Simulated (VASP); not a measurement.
## In: single point with PBE

Crystal: In.

```
In
1.0
     0.00000    2.35500    2.35500
     2.35500    0.00000    2.35500
     2.35500    2.35500    0.00000
In
1
Direct
  0.00000 0.00000 0.00000
```

This cell differs from its parent crystal: volume scaled by 0.95.

| Quantity | Value |
| --- | --- |
| Program | VASP 6.6.1 |
| Task | single point |
| Functional | PBE |
| Potentials or basis | VASP PAW PBE potentials, release 64 (In_d) |
| Cutoff | 520 eV |
| k mesh | 15 × 15 × 15 |
| Occupations | fermi-dirac, width 0.05 eV |
| Spin | no spin polarisation |
| Dipole correction | no |
| Further INCAR settings | ALGO = Normal; EDIFF = 1e-07; NBANDS = 12 |

* Pressure: 2.0 GPa

Levels at points of the mesh, in eV from the Fermi level:
```csv
k point,band 4,band 5,band 6,band 7,band 8,band 9
"(0.00, 0.00, 0.00)",-14.45,-14.45,-9.54,10.60,10.60,10.60
```

It took 64 s on 1 thread of Intel(R) Xeon(R) Platinum 8259CL CPU @ 2.50GHz (Skylake/Cascade Lake), with other jobs on the host, peak memory 0.17 GiB.

Caveat: spin-orbit coupling is left out, which moves the levels of the heavy elements.
